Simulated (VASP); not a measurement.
# GaSb (I-4m2) in VASP: further runs

The runs below take GaSb through single point, with PBEsol.

Program: VASP 6.6.1. These are calculated values, not measurements. Logs are shortened: lines on timing, memory, paths and dates and some standing lists are left out, and cuts for length are marked.

## Step 1: The cell of the first run

Symmetry: I-4m2, No. 119, tetragonal system. The conventional cell has a = 4.321 Å, b = 4.321 Å, c = 6.570 Å, α = 90.00°, β = 90.00°, γ = 90.00°. Ga (site symmetry -4m2) has 4 Sb at 2.71 Å within 3.6 Å. Within 3.6 Å of Sb (site symmetry -4m2) lie 4 Ga at 2.71 Å.

## Step 2: Single point, PBEsol (strain +0.0750 x Voigt [0, 1, 0, 0, 0, 0])

INCAR

```
SYSTEM = GaSb
  PREC = Accurate
  ENCUT = 520
  EDIFF = 1E-6
  ISMEAR = 0
  SIGMA = 0.15
  LREAL = .FALSE.
  LASPH = .TRUE.
  NELM = 60
  ALGO = Fast
  ISIF = 2
  LWAVE = .FALSE.
  LCHARG = .FALSE.
  GGA = PS
  NBANDS = 16
```

KPOINTS

```
Automatic mesh
0
G
  18 18 18
  0 0 0
```

POSCAR

```
GaSb
1.0
    0.0000000000      3.2847851548      3.0556140975
    3.0556140975      0.0000000000      3.0556140975
    3.0556140975      3.2847851548      0.0000000000
Ga Sb
1 1
Direct
    0.0000000000      0.0000000000      0.0000000000
    0.7500000000      0.7500000000      0.7500000000
```

Potentials or basis: VASP PAW PBE potentials, release 64 (Ga_d, Sb).

Command:

```sh
> cat potpaw_PBE.64/Ga_d/POTCAR potpaw_PBE.64/Sb/POTCAR > POTCAR
> mpirun -np 1 vasp_std > vasp.out
```

OUTCAR:

```text
SYSTEM = GaSb
   PREC = Accurate
   ENCUT = 520
   EDIFF = 1E-6
   ISMEAR = 0
   LREAL = .FALSE.
   LASPH = .TRUE.
   NELM = 60
   ISIF = 2
   GGA = PS

 ion  position               nearest neighbor table
   1  0.000  0.000  0.000-   2 2.71   2 2.71   2 2.71   2 2.71
   2  0.750  0.750  0.750-   1 2.71   1 2.71   1 2.71   1 2.71

  LATTYP: Found a body centered tetragonal cell.
 ALAT       =     4.3212908981
 C/A-ratio  =     1.5202795795

  Lattice vectors:

 A1 = (   0.0000000000,  -3.2847851548,   3.0556140975)
 A2 = (   0.0000000000,  -3.2847851548,  -3.0556140975)
 A3 = (   3.0556140975,   3.2847851548,   0.0000000000)

Analysis of symmetry for initial positions (statically):
=====================================================================
 Subroutine PRICEL returns:
 Original cell was already a primitive cell.

 Routine SETGRP: Setting up the symmetry group for a
 body centered tetragonal supercell.

 Subroutine GETGRP returns: Found  8 space group operations
 (whereof  8 operations were pure point group operations)
 out of a pool of 16 trial point group operations.

The static configuration has the point symmetry D_2d.

Analysis of symmetry for dynamics (positions and initial velocities):
=====================================================================
 Subroutine PRICEL returns:
 Original cell was already a primitive cell.

 Routine SETGRP: Setting up the symmetry group for a
 body centered tetragonal supercell.

 Subroutine GETGRP returns: Found  8 space group operations
 (whereof  8 operations were pure point group operations)
 out of a pool of 16 trial point group operations.

The dynamic configuration has the point symmetry D_2d.

 Subroutine INISYM returns: Found  8 space group operations
 (whereof  8 operations are pure point group operations),
 and found     1 'primitive' translations

----------------------------------------------------------------------------------------

                                     Primitive cell

  volume of cell :      61.3386

  direct lattice vectors                    reciprocal lattice vectors
     0.000000000  3.284785155  3.055614097    -0.163633229  0.152216957  0.163633229
     3.055614097  0.000000000  3.055614097     0.163633229 -0.152216957  0.163633229
     3.055614097  3.284785155  0.000000000     0.163633229  0.152216957 -0.163633229

  length of vectors
     4.486266937  4.321290898  4.486266937     0.276986767  0.276986767  0.276986767

  position of ions in fractional coordinates (direct lattice)
     0.000000000  0.000000000  0.000000000
     0.750000000  0.750000000  0.750000000

  ion indices of the primitive-cell ions
   primitive index   ion index
                 1           1
                 2           2

----------------------------------------------------------------------------------------

 KPOINTS: Automatic mesh

Automatic generation of k-mesh.
 Grid dimensions read from file:
 generate k-points for:   18   18   18

 Generating k-lattice:

  Cartesian coordinates                     Fractional coordinates (reciprocal lattice)
    -0.009090735  0.008456498  0.009090735     0.055555556  0.000000000  0.000000000
     0.009090735 -0.008456498  0.009090735    -0.000000000  0.055555556 -0.000000000
     0.009090735  0.008456498 -0.009090735     0.000000000  0.000000000  0.055555556

  Length of vectors
     0.015388154  0.015388154  0.015388154

  Shift w.r.t. Gamma in fractional coordinates (k-lattice)
     0.000000000  0.000000000  0.000000000

 Subroutine IBZKPT returns following result:
 ===========================================

 Found    480 irreducible k-points:

 Following reciprocal coordinates:
            Coordinates               Weight
  0.000000  0.000000  0.000000      1.000000
  0.055556  0.000000 -0.000000      8.000000
  0.111111  0.000000 -0.000000      8.000000
  0.166667  0.000000  0.000000      8.000000
  0.222222  0.000000  0.000000      8.000000
  0.277778  0.000000  0.000000      8.000000
[... 16 lines left out ...]
 -0.277778  0.055556  0.000000     16.000000
 -0.222222  0.055556 -0.000000     16.000000
 [... further k-points ...]
   k-points           NKPTS =    480   k-points in BZ     NKDIM =    480   number of bands    NBANDS=     16
   number of dos      NEDOS =    301   number of ions     NIONS =      2
   total plane-waves  NPLWV =  41472
   dimension x,y,z NGX =    36 NGY =   32 NGZ =   36
   dimension x,y,z NGXF=    72 NGYF=   64 NGZF=   72
   ions per type =               1   1
   NGX,Y,Z   is equivalent  to a cutoff of  13.34, 12.31, 13.34 a.u.
   NGXF,Y,Z  is equivalent  to a cutoff of  26.68, 24.62, 26.68 a.u.
 SYSTEM =  GaSb
   PREC   = accura    normal or accurate (medium, high low for compatibility)
   ISTART =      0    job   : 0-new  1-cont  2-samecut
   ICHARG =      2    charge: 1-file 2-atom 10-const
   ISPIN  =      1    spin polarized calculation?
   LNONCOLLINEAR =      F non collinear calculations
   LSORBIT =      F    spin-orbit coupling
   LASPH  =      T    aspherical Exc in radial PAW
   ENCUT  =  520.0 eV  38.22 Ry    6.18 a.u.   8.34  8.03  8.34*2*pi/ulx,y,z
   NELM   =     60;   NELMIN=  2; NELMDL= -5     # of ELM steps
   EDIFF  = 0.1E-05   stopping-criterion for ELM
   LREAL  =      F    real-space projection
   EDIFFG = 0.1E-04   stopping-criterion for IOM
   NSW    =      0    number of steps for IOM
   IBRION =     -1    ionic relax: 0-MD 1-quasi-New 2-CG
   NFREE  =      0    steps in history (QN), initial steepest desc. (CG)
   ISIF   =      2    stress and relaxation
   ISYM   =      2    0-nonsym 1-usesym 2-fastsym
   POTIM  = 0.5000    time-step for ionic-motion
   TEBEG  =    0.0;   TEEND  =   0.0 temperature during run
   PSTRESS=    0.0 pullay stress
   NELECT =      18.0000    total number of electrons
   NUPDOWN=      -1.0000    fix difference up-down
   EMIN   =  10.00;   EMAX   =-10.00  energy-range for DOS
   EFERMI =   0.00;   METHOD = LEGACY
   ISMEAR =     0;   SIGMA  =   0.15  broadening in eV -4-tet -1-fermi 0-gaus
   EFERMI_NEDOS =   21; number of points for ismear=-14 and -15
   IALGO  =     68    algorithm
   IMIX   =      4    mixing-type and parameters
     AMIX     =   0.40;   BMIX     =  1.00
     AMIX_MAG =   1.60;   BMIX_MAG =  1.00
  volume/ion in A,a.u.               =      30.67       206.97
  Fermi-wavevector in a.u.,A,eV,Ry     =   1.087897  2.055827 16.102758  1.183519
  Thomas-Fermi vector in A             =   2.224066
   LORBIT       =      0    0 simple, 1 ext, 2 COOP (PROOUT), +10 PAW based schemes
   GGA     = PS    functional components
   LHFCALC =     F    Hartree Fock is set to
   AEXX    =    0.0000 exact exchange contribution
   IVDW    =     0    specifies the selected vdW correction
   LEPSILON=     F    determine dielectric tensor
   LRPA    =     F    only Hartree local field effects (RPA)
 non-spin polarized calculation
 RMM-DIIS sequential band-by-band and
 Gauss-broadening in eV      SIGMA  =   0.15
  energy-cutoff  :      520.00
  volume of cell :       61.34
 maximum number of plane-waves:      1674
 NGX is ok and might be reduce to    36

 number of electron      18.0000000 magnetization

 Free energy of the ion-electron system (eV)
  ---------------------------------------------------
  ext. energy  EPLUGINS =         0.00000000
  ---------------------------------------------------
  free energy    TOTEN  =        -8.08286857 eV

  energy without entropy =       -8.08222666  energy(sigma->0) =       -8.08254762

 E-fermi :   4.1987     XC(G=0):  -8.9760

 val. band max:        4.1961976001   @ k =   0.0000   0.0000   0.0000
 cond. band min:       4.2057909756   @ k =   0.5000   0.0000   0.0000
 fundamental gap:      0.0095933755
 Fermi energy:         4.1987089269

 k-point     1 :       0.0000    0.0000    0.0000
  band No.  band energies     occupation
      1     -10.8274      2.00000
      2     -10.8175      2.00000
      3     -10.8175      2.00000
      4     -10.7855      2.00000
      5     -10.7767      2.00000
      6      -6.9826      2.00000
[... 8 lines left out ...]
     15      11.8481      0.00000
     16      12.5415      0.00000

 k-point     2 :       0.0556    0.0000   -0.0000
  band No.  band energies     occupation
      1     -10.8274      2.00000
      2     -10.8179      2.00000
      3     -10.8172      2.00000
      4     -10.7856      2.00000
      5     -10.7767      2.00000
      6      -6.9533      2.00000
[... 8 lines left out ...]
     15      11.6156      0.00000
     16      12.7692      0.00000

 k-point     3 :       0.1111    0.0000   -0.0000
  band No.  band energies     occupation
      1     -10.8274      2.00000
      2     -10.8188      2.00000
      3     -10.8164      2.00000
      4     -10.7858      2.00000
      5     -10.7766      2.00000
      6      -6.8661      2.00000
[... 8 lines left out ...]
     15      11.3310      0.00000
     16      12.2757      0.00000

 k-point     4 :       0.1667    0.0000    0.0000
  band No.  band energies     occupation
      1     -10.8283      2.00000
      2     -10.8195      2.00000
      3     -10.8152      2.00000
      4     -10.7860      2.00000
      5     -10.7765      2.00000
      6      -6.7238      2.00000
[... 8 lines left out ...]
     15      11.2703      0.00000
     16      11.9185      0.00000

 k-point     5 :       0.2222    0.0000    0.0000
  band No.  band energies     occupation
      1     -10.8306      2.00000
      2     -10.8191      2.00000
      3     -10.8138      2.00000
      4     -10.7862      2.00000
      5     -10.7762      2.00000
      6      -6.5314      2.00000
[... 8 lines left out ...]
     15      11.4899      0.00000
     16      11.7346      0.00000

 k-point     6 :       0.2778    0.0000    0.0000
  band No.  band energies     occupation
      1     -10.8336      2.00000
      2     -10.8182      2.00000
      3     -10.8125      2.00000
      4     -10.7864      2.00000
      5     -10.7759      2.00000
      6      -6.2985      2.00000
[... 8 lines left out ...]
     15      11.7238      0.00000
     16      11.7640      0.00000

 k-point     7 :       0.3333    0.0000    0.0000
  band No.  band energies     occupation
      1     -10.8368      2.00000
      2     -10.8171      2.00000
      3     -10.8112      2.00000
      4     -10.7865      2.00000
      5     -10.7755      2.00000
      6      -6.0419      2.00000
[... 8 lines left out ...]
     15      12.0202      0.00000
     16      12.1857      0.00000

 k-point     8 :       0.3889    0.0000    0.0000
  band No.  band energies     occupation
      1     -10.8394      2.00000
      2     -10.8163      2.00000
      3     -10.8103      2.00000
      4     -10.7864      2.00000
      5     -10.7751      2.00000
      6      -5.7917      2.00000
[... 8 lines left out ...]
     15      12.4746      0.00000
     16      12.8480      0.00000

 k-point     9 :       0.4444    0.0000    0.0000
  band No.  band energies     occupation
      1     -10.8411      2.00000
      2     -10.8157      2.00000
      3     -10.8098      2.00000
      4     -10.7864      2.00000
      5     -10.7748      2.00000
      6      -5.5976      2.00000
[... 8 lines left out ...]
     15      13.0508      0.00000
     16      13.5757      0.00000
[... 172 lines left out ...]
 k-point    19 :       0.5000    0.0556    0.0000
  band No.  band energies     occupation
      1     -10.8419      2.00000
      2     -10.8151      2.00000
      3     -10.8095      2.00000
      4     -10.7865      2.00000
      5     -10.7747      2.00000
      6      -5.5063      2.00000
[... 8 lines left out ...]
     15      13.1633      0.00000
     16      13.7595      0.00000

 k-point    20 :      -0.4444    0.0556   -0.0000
  band No.  band energies     occupation
      1     -10.8418      2.00000
      2     -10.8152      2.00000
      3     -10.8096      2.00000
      4     -10.7865      2.00000
      5     -10.7749      2.00000
      6      -5.5355      2.00000
[... 8 lines left out ...]
     15      13.1306      0.00000
     16      13.4167      0.00000

 k-point    21 :      -0.3889    0.0556   -0.0000
  band No.  band energies     occupation
      1     -10.8405      2.00000
      2     -10.8156      2.00000
      3     -10.8099      2.00000
      4     -10.7864      2.00000
      5     -10.7751      2.00000
      6      -5.6990      2.00000
[... 8 lines left out ...]
     15      12.5883      0.00000
     16      13.2958      0.00000

 k-point    22 :      -0.3333    0.0556    0.0000
  band No.  band energies     occupation
      1     -10.8383      2.00000
      2     -10.8163      2.00000
      3     -10.8106      2.00000
      4     -10.7864      2.00000
      5     -10.7755      2.00000
      6      -5.9377      2.00000
[... 8 lines left out ...]
     15      11.9195      0.00000
     16      12.7555      0.00000

 k-point    23 :      -0.2778    0.0556    0.0000
  band No.  band energies     occupation
      1     -10.8355      2.00000
      2     -10.8172      2.00000
      3     -10.8117      2.00000
      4     -10.7863      2.00000
      5     -10.7760      2.00000
      6      -6.1959      2.00000
[... 8 lines left out ...]
     15      11.4728      0.00000
     16      12.3651      0.00000

 k-point    24 :      -0.2222    0.0556   -0.0000
  band No.  band energies     occupation
      1     -10.8326      2.00000
      2     -10.8181      2.00000
      3     -10.8129      2.00000
      4     -10.7862      2.00000
      5     -10.7763      2.00000
      6      -6.4380      2.00000
[... 8 lines left out ...]
     15      11.3466      0.00000
     16      12.1000      0.00000

 [... further k-points ...]

------------------------ aborting loop because EDIFF is reached ----------------------------------------

  FORCE on cell =-STRESS in cart. coord.  units (eV):
  Direction    XX          YY          ZZ          XY          YZ          ZX
  --------------------------------------------------------------------------------------
  -------------------------------------------------------------------------------------
  Total       -0.7464323     -2.0432248     -0.7464323      0.0000000      0.0000000      0.0000000
  in kB      -19.4969670    -53.3694541    -19.4969670      0.0000000      0.0000000      0.0000000
  external PRESSURE =     -30.7877960 kB  Pullay stress =       0.0000000 kB

 VOLUME and BASIS-vectors are now :
 -----------------------------------------------------------------------------
  energy-cutoff  :      520.00
  volume of cell :       61.34
      direct lattice vectors                 reciprocal lattice vectors
     0.000000000  3.284785155  3.055614097    -0.163633229  0.152216957  0.163633229
     3.055614097  0.000000000  3.055614097     0.163633229 -0.152216957  0.163633229
     3.055614097  3.284785155  0.000000000     0.163633229  0.152216957 -0.163633229

 POSITION                                       TOTAL-FORCE (eV/Angst)
 -----------------------------------------------------------------------------------
      0.00000      0.00000      0.00000         0.000000      0.000000      0.000000
      4.58342      4.92718      4.58342        -0.000000     -0.000000     -0.000000
 -----------------------------------------------------------------------------------
    total drift:                               -0.000004      0.000001     -0.000004

  FREE ENERGIE OF THE ION-ELECTRON SYSTEM (eV)
  ---------------------------------------------------
  free  energy   TOTEN  =        -8.0828685744 eV

  energy  without entropy=       -8.0822266594  energy(sigma->0) =       -8.08254762
```

Wall time 12 min (1 thread of Oxide Virtual Turin-like, shared host); peak memory 0.55 GiB.

Results:

- Free energy: -8.0829 eV
- Pressure: -3.1 GPa
- Band gap on the k mesh: zero (filled and empty bands touch)

Caveat: the cell differs from its parent crystal (strain +0.0750 x Voigt [0, 1, 0, 0, 0, 0]); the cell stands under tension; semilocal functionals underestimate gaps, and a narrow one can read as zero; the PAW data sets were made with another functional, which shifts forces and pressure a little; spin-orbit coupling is left out, which moves the levels of the heavy elements.

(Continued in part 2 of 2.)

The gap in the log of VASP goes by the Fermi energy; the results here count the filled bands.